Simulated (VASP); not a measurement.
# TiSO in VASP: single point with HSE06

Aim: the single point of TiSO with HSE06.

Program: VASP 6.6.1. These are calculated values, not measurements. Logs are shortened: lines on timing, memory, paths and dates and some standing lists are left out, and cuts for length are marked.

## Step 1: The cell of the first run

The cell holds a slab with vacuum, 3 atoms: a = 3.167 Å, b = 3.167 Å, c = 29.536 Å, α = 90.00°, β = 90.00°, γ = 120.00°.

## Step 2: Single point, HSE06

POSCAR reads:

```
TiSO
1.0
    3.1667690250      0.0000000000      0.0000000000
   -1.5833845125      2.7425024236      0.0000000000
    0.0000000000      0.0000000000     29.5360470112
Ti O S
1 1 1
Direct
    0.0000000000      0.0000000000      0.3136101949
    0.3333333333      0.6666666667      0.3402050106
    0.6666666667      0.3333333333      0.2603220178
```

INCAR.step1 reads:

```
SYSTEM = TiSO
PREC = Accurate
ENCUT = 520
EDIFF = 1E-5
ISMEAR = 0
SIGMA = 0.01
LREAL = .False.
LASPH = .True.
NELM = 120
ALGO = Normal
ISIF = 2
LWAVE = .True.
LCHARG = .False.
LDIPOL = .True.
IDIPOL = 3
DIPOL = 0.5 0.5 0.305
NBANDS = 19
GGA = PE
GGA_COMPAT = .False.
NELMDL = -8
```

INCAR.step2 reads:

```
SYSTEM = TiSO
PREC = Accurate
ENCUT = 520
EDIFF = 1E-6
ISMEAR = 0
SIGMA = 0.01
LREAL = .False.
LASPH = .True.
NELM = 120
ALGO = Normal
ISIF = 2
LWAVE = .False.
LCHARG = .False.
LDIPOL = .True.
IDIPOL = 3
DIPOL = 0.5 0.5 0.305
GGA = PE
LHFCALC = .True.
HFSCREEN = 0.2079
PRECFOCK = Normal
NBANDS = 19
ISTART = 1
GGA_COMPAT = .False.
```

KPOINTS reads:

```
regular mesh
0
Gamma
  6 6 1
  0 0 0
```

Potentials or basis: VASP PAW PBE potentials, release 64 (Ti_sv, O, S).

On the command line:

```sh
$ cat potpaw_PBE.64/Ti_sv/POTCAR potpaw_PBE.64/O/POTCAR potpaw_PBE.64/S/POTCAR > POTCAR
$ cp INCAR.step1 INCAR
$ mpirun -np 1 vasp_std > vasp.out
$ cp INCAR.step2 INCAR
$ mpirun -np 1 vasp_std > vasp.out
```

OUTCAR:

```text
SYSTEM = TiSO
   PREC = Accurate
   ENCUT = 520
   EDIFF = 1E-6
   ISMEAR = 0
   LREAL = .False.
   LASPH = .True.
   NELM = 120
   ISIF = 2
   GGA = PE
   LHFCALC = .True.
   HFSCREEN = 0.2079
   PRECFOCK = Normal
   ISTART = 1

 ion  position               nearest neighbor table
   1  0.000  0.000  0.314-   2 1.99   2 1.99   2 1.99   3 2.41   3 2.41   3 2.41
   2  0.333  0.667  0.340-   1 1.99   1 1.99   1 1.99
   3  0.667  0.333  0.260-   1 2.41   1 2.41   1 2.41

  LATTYP: Found a hexagonal cell.
 ALAT       =     3.1667690250
 C/A-ratio  =     9.3268712615

  Lattice vectors:

 A1 = (   3.1667690250,   0.0000000000,   0.0000000000)
 A2 = (  -1.5833845125,   2.7425024236,   0.0000000000)
 A3 = (   0.0000000000,   0.0000000000,  29.5360470112)

Analysis of symmetry for initial positions (statically):
=====================================================================
 Subroutine PRICEL returns:
 Original cell was already a primitive cell.

 Routine SETGRP: Setting up the symmetry group for a
 hexagonal supercell.

 Subroutine GETGRP returns: Found  6 space group operations
 (whereof  6 operations were pure point group operations)
 out of a pool of 24 trial point group operations.

The static configuration has the point symmetry C_3v.

Analysis of symmetry for dynamics (positions and initial velocities):
=====================================================================
 Subroutine PRICEL returns:
 Original cell was already a primitive cell.

 Routine SETGRP: Setting up the symmetry group for a
 hexagonal supercell.

 Subroutine GETGRP returns: Found  6 space group operations
 (whereof  6 operations were pure point group operations)
 out of a pool of 24 trial point group operations.

The dynamic configuration has the point symmetry C_3v.

 Subroutine INISYM returns: Found  6 space group operations
 (whereof  6 operations are pure point group operations),
 and found     1 'primitive' translations

----------------------------------------------------------------------------------------

                                     Primitive cell

  volume of cell :     256.5168

  direct lattice vectors                    reciprocal lattice vectors
     3.166769025  0.000000000  0.000000000     0.315779267  0.182315245  0.000000000
    -1.583384512  2.742502424  0.000000000     0.000000000  0.364630489  0.000000000
[... 81 lines left out ...]
   NUPDOWN=      -1.0000    fix difference up-down
   EMIN   =  10.00;   EMAX   =-10.00  energy-range for DOS
   EFERMI =   0.00;   METHOD = LEGACY
   ISMEAR =     0;   SIGMA  =   0.01  broadening in eV -4-tet -1-fermi 0-gaus
   EFERMI_NEDOS =   21; number of points for ismear=-14 and -15
   IALGO  =     38    algorithm
   IMIX   =      1    mixing-type and parameters
     AMIX     =   0.40;   BMIX     =  1.00
     AMIX_MAG =   1.60;   BMIX_MAG =  1.00
  volume/ion in A,a.u.               =      85.51       577.02
  Fermi-wavevector in a.u.,A,eV,Ry     =   0.743202  1.404447  7.515160  0.552349
  Thomas-Fermi vector in A             =   1.838261
   LORBIT       =      0    0 simple, 1 ext, 2 COOP (PROOUT), +10 PAW based schemes
   GGA     = PE    functional components
   LHFCALC =     T    Hartree Fock is set to
   PRECFOCK=normal    Normal, Fast or Accurate (Low or Medium for compatibility)
   ENCUT4O =  -1.0   cutoff for four orbital integrals eV
   NKREDX  =     1    reduce k-point grid by
   NKREDY  =     1    reduce k-point grid by
   NKREDZ  =     1    reduce k-point grid by
   AEXX    =    0.2500 exact exchange contribution
   HFSCREEN=    0.2079 screening length (either q_TF or 0.3 A-1)
   HFSCREENC=   0.2079 screening length for correlation (either q_TF or 0.3 A-1)
   ENCUTFOCK=  -1.0 apply spherical cutoff to Coloumb kernel
   IVDW    =     0    specifies the selected vdW correction
   LEPSILON=     F    determine dielectric tensor
   LRPA    =     F    only Hartree local field effects (RPA)
 non-spin polarized calculation
 Gauss-broadening in eV      SIGMA  =   0.01
  energy-cutoff  :      520.00
  volume of cell :      256.52
 maximum number of plane-waves:      6940
 NGX is ok and might be reduce to    24
  NGX = 18; NGY = 18; NGZ =168

 number of electron      24.0000004 magnetization

 dipolmoment           0.000000      0.000000     -0.048286 electrons x Angstroem

 Free energy of the ion-electron system (eV)
  ---------------------------------------------------
  ext. energy  EPLUGINS =         0.00000000
  ---------------------------------------------------
  free energy    TOTEN  =       -28.33919311 eV

  energy without entropy =      -28.33919311  energy(sigma->0) =      -28.33919311

 E-fermi :  -3.5504     XC(G=0):  -1.7748

 val. band max:       -3.7301490248   @ k =   0.0000   0.0000   0.0000
 cond. band min:      -2.2958662906   @ k =   0.0000   0.0000   0.0000
 fundamental gap:      1.4342827342
 Fermi energy:        -3.5503912184

 k-point     1 :       0.0000    0.0000    0.0000
  band No.  band energies     occupation
      1     -66.6806      2.00000
      2     -41.2405      2.00000
      3     -41.1447      2.00000
      4     -41.1447      2.00000
      5     -25.3161      2.00000
      6     -18.5378      2.00000
[... 131 lines left out ...]
      6     -16.7248      2.00000
[... 11 lines left out ...]
     18       5.7528      0.00000
     19       6.3938      0.00000

------------------------ aborting loop because EDIFF is reached ----------------------------------------

 vacuum level on the upper side and lower side of the slab       (xc-potential included)        -0.493         0.495

  FORCE on cell =-STRESS in cart. coord.  units (eV):
  Direction    XX          YY          ZZ          XY          YZ          ZX
  --------------------------------------------------------------------------------------
  -------------------------------------------------------------------------------------
  Total       -0.4476697     -0.4476697     -0.6561387      0.0000000      0.0000000      0.0000000
  in kB       -2.7960986     -2.7960986     -4.0981744      0.0000000      0.0000000      0.0000000
  external PRESSURE =      -3.2301239 kB  Pullay stress =       0.0000000 kB

 VOLUME and BASIS-vectors are now :
 -----------------------------------------------------------------------------
  energy-cutoff  :      520.00
  volume of cell :      256.52
      direct lattice vectors                 reciprocal lattice vectors
     3.166769025  0.000000000  0.000000000     0.315779267  0.182315245  0.000000000
    -1.583384512  2.742502424  0.000000000     0.000000000  0.364630489  0.000000000
     0.000000000  0.000000000 29.536047011     0.000000000  0.000000000  0.033856934

 POSITION                                       TOTAL-FORCE (eV/Angst)
 -----------------------------------------------------------------------------------
      0.00000      0.00000      9.26281        -0.000000      0.000000     -0.202916
     -0.00000      1.82833     10.04831         0.000000     -0.000000     -0.119216
      1.58338      0.91417      7.68888         0.000000     -0.000000      0.322132
 -----------------------------------------------------------------------------------
    total drift:                               -0.000000      0.000000     -0.000152

  FREE ENERGIE OF THE ION-ELECTRON SYSTEM (eV)
  ---------------------------------------------------
  free  energy   TOTEN  =       -28.3391931131 eV

  energy  without entropy=      -28.3391931131  energy(sigma->0) =      -28.33919311

 vacuum level on the upper side and lower side of the slab         1.460         2.467
```

OUTCAR.step1:

```text
SYSTEM = TiSO
   PREC = Accurate
   ENCUT = 520
   EDIFF = 1E-5
   ISMEAR = 0
   LREAL = .False.
   LASPH = .True.
[... 366 lines left out ...]
     -0.00000      1.82833     10.04831        -0.000000      0.000000      0.179702
      1.58338      0.91417      7.68888        -0.000000      0.000000     -0.256408
 -----------------------------------------------------------------------------------
    total drift:                                0.000000      0.000000      0.000551

  FREE ENERGIE OF THE ION-ELECTRON SYSTEM (eV)
  ---------------------------------------------------
  free  energy   TOTEN  =       -23.1360937665 eV

  energy  without entropy=      -23.1360937665  energy(sigma->0) =      -23.13609377

 vacuum level on the upper side and lower side of the slab         1.455         2.453
```

OSZICAR.step1:

```text
N       E                     dE             d eps       ncg     rms          rms(c)
[... 18 lines left out ...]
DAV:  19    -0.231356839099E+02   -0.49771E-03   -0.22111E-04   331   0.921E-02    0.383E-02
DAV:  20    -0.231357899673E+02   -0.10606E-03   -0.36324E-05   297   0.482E-02    0.119E-02
DAV:  21    -0.231359171151E+02   -0.12715E-03   -0.39125E-05   317   0.452E-02    0.948E-03
DAV:  22    -0.231359747304E+02   -0.57615E-04   -0.61595E-06   270   0.143E-02    0.958E-03
DAV:  23    -0.231360317154E+02   -0.56985E-04   -0.61111E-06   250   0.205E-02    0.232E-03
DAV:  24    -0.231360719409E+02   -0.40226E-04   -0.28928E-06   242   0.818E-03    0.220E-03
DAV:  25    -0.231360882890E+02   -0.16348E-04   -0.87449E-07   245   0.407E-03    0.147E-03
DAV:  26    -0.231360937665E+02   -0.54775E-05   -0.19909E-07   232   0.217E-03
   1 F= -.23136094E+02 E0= -.23136094E+02  d E =-.313380-163
```

It took 44 min on 1 thread of Intel Xeon Platinum 8375C at 2.90GHz (Ice Lake), shared host; peak memory 0.49 GiB.

Results:

* Free energy: -28.3392 eV
* Largest force: 0.322 eV/Å
* Band gap on the k mesh: 1.43 eV

Forces on the atoms (eV/Å):
```
Ti   0.000  0.000 -0.203
O    0.000  0.000 -0.119
S    0.000  0.000  0.322
```

Caveat: the PAW data sets were made with another functional, which shifts forces and pressure a little.
